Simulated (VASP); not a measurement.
# Ta2N (R-3m) in VASP: single point with PBEsol

Aim: the single point of Ta2N with PBEsol.

Program: VASP 6.6.1. These are calculated values, not measurements. Logs are shortened: lines on timing, memory, paths and dates and some standing lists are left out, and cuts for length are marked.

## (1) The cell of the first run

The structure is trigonal, space group R-3m (No. 166). Conventional cell: a = 2.991 Å, b = 2.991 Å, c = 15.266 Å, α = 90.00°, β = 90.00°, γ = 120.00°. Within 3.0 Å of Ta (site symmetry 3m) lie 3 N at 2.17 Å and 9 Ta at 2.99 to 3.00 Å. Within 3.0 Å of N (site symmetry -3m) lie 6 Ta at 2.17 Å and 6 N at 2.99 Å.

## (2) Single point, PBEsol

INCAR

```
SYSTEM = Ta2N
ALGO = Normal
EDIFF = 1E-6
ENCUT = 520
GGA = PS
ISIF = 2
ISMEAR = 0
LASPH = .TRUE.
LCHARG = .FALSE.
LREAL = .FALSE.
LWAVE = .FALSE.
NBANDS = 20
NELM = 60
PREC = Accurate
SIGMA = 0.1
```

KPOINTS

```
k-points
0
G
  18 18 18
  0 0 0
```

POSCAR

```
Ta2N
1.0
    1.4953994309      0.8633692640      5.0887564893
   -1.4953994309      0.8633692640      5.0887564893
    0.0000000000     -1.7267385279      5.0887564893
Ta N
2 1
Direct
    0.2469588033      0.2469588033      0.2469588033
    0.7530411967      0.7530411967      0.7530411967
    0.0000000000      0.0000000000      0.0000000000
```

Potentials or basis: VASP PAW PBE potentials, release 64 (Ta_pv, N).

Run with:

```sh
$ cat potpaw_PBE.64/Ta_pv/POTCAR potpaw_PBE.64/N/POTCAR > POTCAR
$ mpirun -np 1 vasp_std > vasp.out
```

OUTCAR:

```text
SYSTEM = Ta2N
   EDIFF = 1E-6
   ENCUT = 520
   GGA = PS
   ISIF = 2
   ISMEAR = 0
   LASPH = .TRUE.
   LREAL = .FALSE.
   NELM = 60
   PREC = Accurate

 ion  position               nearest neighbor table
   1  0.247  0.247  0.247-   3 2.17   3 2.17   3 2.17   2 3.00   2 3.00   2 3.00   2 3.15   2 3.15
                             2 3.15
   2  0.753  0.753  0.753-   3 2.17   3 2.17   3 2.17   1 3.00   1 3.00   1 3.00   1 3.15   1 3.15
                             1 3.15
   3  0.000  0.000  0.000-   2 2.17   1 2.17   2 2.17   2 2.17   1 2.17   1 2.17

  LATTYP: Found a trigonal (rhomboedric) cell.
 ALAT       =     5.3737387870
 COS(alpha) =     0.8451214358

  Lattice vectors:

 A1 = (   1.4953994309,   0.8633692640,   5.0887564893)
 A2 = (  -1.4953994309,   0.8633692640,   5.0887564893)
 A3 = (   0.0000000000,  -1.7267385279,   5.0887564893)

Analysis of symmetry for initial positions (statically):
=====================================================================
 Subroutine PRICEL returns:
 Original cell was already a primitive cell.

 Routine SETGRP: Setting up the symmetry group for a
 trigonal (rhombohedral) supercell.

 Subroutine GETGRP returns: Found 12 space group operations
 (whereof 12 operations were pure point group operations)
 out of a pool of 12 trial point group operations.

The static configuration has the point symmetry D_3d.

Analysis of symmetry for dynamics (positions and initial velocities):
=====================================================================
 Subroutine PRICEL returns:
 Original cell was already a primitive cell.

 Routine SETGRP: Setting up the symmetry group for a
 trigonal (rhombohedral) supercell.

 Subroutine GETGRP returns: Found 12 space group operations
 (whereof 12 operations were pure point group operations)
 out of a pool of 12 trial point group operations.

The dynamic configuration has the point symmetry D_3d.

 Subroutine INISYM returns: Found 12 space group operations
 (whereof 12 operations are pure point group operations),
 and found     1 'primitive' translations

----------------------------------------------------------------------------------------

                                     Primitive cell

  volume of cell :      39.4200

  direct lattice vectors                    reciprocal lattice vectors
     1.495399431  0.863369264  5.088756489     0.334358827  0.193042159  0.065503888
    -1.495399431  0.863369264  5.088756489    -0.334358827  0.193042159  0.065503888
     0.000000000 -1.726738528  5.088756489     0.000000000 -0.386084318  0.065503888

  length of vectors
     5.373738787  5.373738787  5.373738787     0.391601660  0.391601660  0.391601660

  position of ions in fractional coordinates (direct lattice)
     0.246958803  0.246958803  0.246958803
     0.753041197  0.753041197  0.753041197
     0.000000000  0.000000000  0.000000000

  ion indices of the primitive-cell ions
   primitive index   ion index
                 1           1
                 2           2
                 3           3

----------------------------------------------------------------------------------------

 KPOINTS: k-points

Automatic generation of k-mesh.
 Grid dimensions read from file:
 generate k-points for:   18   18   18

 Generating k-lattice:

  Cartesian coordinates                     Fractional coordinates (reciprocal lattice)
     0.018575490  0.010724564  0.003639105     0.055555556  0.000000000 -0.000000000
    -0.018575490  0.010724564  0.003639105     0.000000000  0.055555556 -0.000000000
     0.000000000 -0.021449129  0.003639105     0.000000000  0.000000000  0.055555556

  Length of vectors
     0.021755648  0.021755648  0.021755648

  Shift w.r.t. Gamma in fractional coordinates (k-lattice)
     0.000000000  0.000000000  0.000000000

 Subroutine IBZKPT returns following result:
 ===========================================

 Found    580 irreducible k-points:

 Following reciprocal coordinates:
            Coordinates               Weight
  0.000000  0.000000  0.000000      1.000000
  0.055556  0.000000  0.000000      6.000000
  0.111111  0.000000  0.000000      6.000000
  0.166667  0.000000  0.000000      6.000000
  0.222222  0.000000 -0.000000      6.000000
  0.277778 -0.000000  0.000000      6.000000
[... 16 lines left out ...]
 -0.277778  0.055556 -0.000000     12.000000
 -0.222222  0.055556 -0.000000     12.000000
 [... further k-points ...]
   k-points           NKPTS =    580   k-points in BZ     NKDIM =    580   number of bands    NBANDS=     20
   number of dos      NEDOS =    301   number of ions     NIONS =      3
   total plane-waves  NPLWV =  64000
   dimension x,y,z NGX =    40 NGY =   40 NGZ =   40
   dimension x,y,z NGXF=    80 NGYF=   80 NGZF=   80
   ions per type =               2   1
   NGX,Y,Z   is equivalent  to a cutoff of  12.37, 12.37, 12.37 a.u.
   NGXF,Y,Z  is equivalent  to a cutoff of  24.75, 24.75, 24.75 a.u.
 SYSTEM =  Ta2N
   PREC   = accura    normal or accurate (medium, high low for compatibility)
   ISTART =      0    job   : 0-new  1-cont  2-samecut
   ICHARG =      2    charge: 1-file 2-atom 10-const
   ISPIN  =      1    spin polarized calculation?
   LNONCOLLINEAR =      F non collinear calculations
   LSORBIT =      F    spin-orbit coupling
   LASPH  =      T    aspherical Exc in radial PAW
   ENCUT  =  520.0 eV  38.22 Ry    6.18 a.u.   9.99  9.99  9.99*2*pi/ulx,y,z
   NELM   =     60;   NELMIN=  2; NELMDL= -5     # of ELM steps
   EDIFF  = 0.1E-05   stopping-criterion for ELM
   LREAL  =      F    real-space projection
   EDIFFG = 0.1E-04   stopping-criterion for IOM
   NSW    =      0    number of steps for IOM
   IBRION =     -1    ionic relax: 0-MD 1-quasi-New 2-CG
   NFREE  =      0    steps in history (QN), initial steepest desc. (CG)
   ISIF   =      2    stress and relaxation
   ISYM   =      2    0-nonsym 1-usesym 2-fastsym
   POTIM  = 0.5000    time-step for ionic-motion
   TEBEG  =    0.0;   TEEND  =   0.0 temperature during run
   PSTRESS=    0.0 pullay stress
   NELECT =      27.0000    total number of electrons
   NUPDOWN=      -1.0000    fix difference up-down
   EMIN   =  10.00;   EMAX   =-10.00  energy-range for DOS
   EFERMI =   0.00;   METHOD = LEGACY
   ISMEAR =     0;   SIGMA  =   0.10  broadening in eV -4-tet -1-fermi 0-gaus
   EFERMI_NEDOS =   21; number of points for ismear=-14 and -15
   IALGO  =     38    algorithm
   IMIX   =      4    mixing-type and parameters
     AMIX     =   0.40;   BMIX     =  1.00
     AMIX_MAG =   1.60;   BMIX_MAG =  1.00
  volume/ion in A,a.u.               =      13.14        88.67
  Fermi-wavevector in a.u.,A,eV,Ry     =   1.443080  2.727026 28.333873  2.082481
  Thomas-Fermi vector in A             =   2.561528
   LORBIT       =      0    0 simple, 1 ext, 2 COOP (PROOUT), +10 PAW based schemes
   GGA     = PS    functional components
   LHFCALC =     F    Hartree Fock is set to
   AEXX    =    0.0000 exact exchange contribution
   IVDW    =     0    specifies the selected vdW correction
   LEPSILON=     F    determine dielectric tensor
   LRPA    =     F    only Hartree local field effects (RPA)
 non-spin polarized calculation
 Gauss-broadening in eV      SIGMA  =   0.10
  energy-cutoff  :      520.00
  volume of cell :       39.42
 maximum number of plane-waves:      1093
   NGX = 19   NGY = 19   NGZ = 19

 number of electron      27.0000001 magnetization

 Free energy of the ion-electron system (eV)
  ---------------------------------------------------
  ext. energy  EPLUGINS =         0.00000000
  ---------------------------------------------------
  free energy    TOTEN  =       -36.25988582 eV

  energy without entropy =      -36.25060263  energy(sigma->0) =      -36.25524422

 E-fermi :   7.1663     XC(G=0): -13.1745

 val. band max:        7.1645262265   @ k =   0.4444   0.3333   0.0556
 cond. band min:       7.1663395316   @ k =  -0.3889   0.1667   0.1111
 fundamental gap:      0.0018133052
 Fermi energy:         7.1662866197

 k-point     1 :       0.0000    0.0000    0.0000
  band No.  band energies     occupation
      1     -27.9518      2.00000
      2     -27.0990      2.00000
      3     -27.0990      2.00000
      4     -27.0304      2.00000
      5     -27.0073      2.00000
      6     -27.0073      2.00000
[... 12 lines left out ...]
     19       9.6642      0.00000
     20      12.6982      0.00000

 k-point     2 :       0.0556    0.0000    0.0000
  band No.  band energies     occupation
      1     -27.9405      2.00000
      2     -27.1263      2.00000
      3     -27.1043      2.00000
      4     -27.0361      2.00000
      5     -27.0311      2.00000
      6     -27.0139      2.00000
[... 12 lines left out ...]
     19       9.9298      0.00000
     20      12.2086      0.00000

 k-point     3 :       0.1111    0.0000    0.0000
  band No.  band energies     occupation
      1     -27.9073      2.00000
      2     -27.2009      2.00000
      3     -27.1194      2.00000
      4     -27.1179      2.00000
      5     -27.0373      2.00000
      6     -27.0329      2.00000
[... 12 lines left out ...]
     19      10.3887      0.00000
     20      11.9299      0.00000

 k-point     4 :       0.1667    0.0000    0.0000
  band No.  band energies     occupation
      1     -27.8543      2.00000
      2     -27.3110      2.00000
      3     -27.2408      2.00000
      4     -27.1422      2.00000
      5     -27.0621      2.00000
      6     -27.0514      2.00000
[... 429 lines left out ...]
 k-point    23 :      -0.2778    0.0556   -0.0000
  band No.  band energies     occupation
      1     -27.6719      2.00000
      2     -27.6397      2.00000
      3     -27.6131      2.00000
      4     -27.2301      2.00000
      5     -27.1748      2.00000
      6     -27.1023      2.00000
[... 12 lines left out ...]
     19      11.7326      0.00000
     20      12.7983      0.00000

 k-point    24 :      -0.2222    0.0556   -0.0000
  band No.  band energies     occupation
      1     -27.7477      2.00000
      2     -27.5108      2.00000
      3     -27.4769      2.00000
      4     -27.2006      2.00000
      5     -27.1326      2.00000
      6     -27.0694      2.00000
[... 12 lines left out ...]
     19      11.4994      0.00000
     20      12.2891      0.00000

 [... further k-points ...]

------------------------ aborting loop because EDIFF is reached ----------------------------------------

  FORCE on cell =-STRESS in cart. coord.  units (eV):
  Direction    XX          YY          ZZ          XY          YZ          ZX
  --------------------------------------------------------------------------------------
  -------------------------------------------------------------------------------------
  Total        0.1381282      0.1381282      0.1361683      0.0000000      0.0000000      0.0000000
  in kB        5.6140513      5.6140513      5.5343903      0.0000000      0.0000000      0.0000000
  external PRESSURE =       5.5874976 kB  Pullay stress =       0.0000000 kB

 VOLUME and BASIS-vectors are now :
 -----------------------------------------------------------------------------
  energy-cutoff  :      520.00
  volume of cell :       39.42
      direct lattice vectors                 reciprocal lattice vectors
     1.495399431  0.863369264  5.088756489     0.334358827  0.193042159  0.065503888
    -1.495399431  0.863369264  5.088756489    -0.334358827  0.193042159  0.065503888
     0.000000000 -1.726738528  5.088756489     0.000000000 -0.386084318  0.065503888

 POSITION                                       TOTAL-FORCE (eV/Angst)
 -----------------------------------------------------------------------------------
      0.00000      0.00000      3.77014         0.000000     -0.000000     -0.054311
      0.00000      0.00000     11.49613         0.000000      0.000000      0.054311
      0.00000      0.00000      0.00000         0.000000      0.000000      0.000000
 -----------------------------------------------------------------------------------
    total drift:                               -0.000000     -0.000000     -0.000000

  FREE ENERGIE OF THE ION-ELECTRON SYSTEM (eV)
  ---------------------------------------------------
  free  energy   TOTEN  =       -36.2598858156 eV

  energy  without entropy=      -36.2506026306  energy(sigma->0) =      -36.25524422
```

Run time: 20 min. Hardware: 1 thread of Intel Xeon 8259CL, shared host; peak memory 0.58 GiB.

Results:

```yaml
Free_energy: -36.2599 eV
Pressure: 0.6 GPa
Largest_force: 0.054 eV/Å
Band_gap_on_the_k_mesh: zero (an odd number of electrons rules out a gap without spin polarisation)
```

Forces in eV/Å, atoms in the order of the input:
```
Ta   0.000  0.000 -0.054
Ta   0.000  0.000  0.054
N    0.000  0.000  0.000
```

Levels at points of the mesh, in eV from the Fermi level:
| k point | band 9 | band 10 | band 11 | band 12 | band 13 | band 14 | band 15 | band 16 | band 17 | band 18 |
| --- | --- | --- | --- | --- | --- | --- | --- | --- | --- | --- |
| (0.00, 0.00, 0.00) | -5.24 | -5.24 | -4.74 | -0.82 | -0.29 | -0.29 | 0.75 | 2.12 | 2.12 | 2.50 |
| (0.50, 0.00, 0.00) | -6.71 | -5.38 | -3.73 | -2.14 | -0.74 | -0.27 | 1.43 | 3.99 | 4.84 | 4.87 |
| (0.50, 0.50, 0.00) | -6.36 | -5.60 | -4.15 | -2.25 | -0.22 | 1.26 | 2.92 | 4.26 | 4.93 | 5.41 |
| (0.50, 0.50, 0.50) | -5.10 | -5.10 | -3.25 | -2.32 | -0.15 | -0.15 | 1.39 | 1.39 | 1.44 | 2.45 |

Caveat: the PAW data sets were made with another functional, which shifts forces and pressure a little; spin-orbit coupling is left out, which moves the levels of the heavy elements.
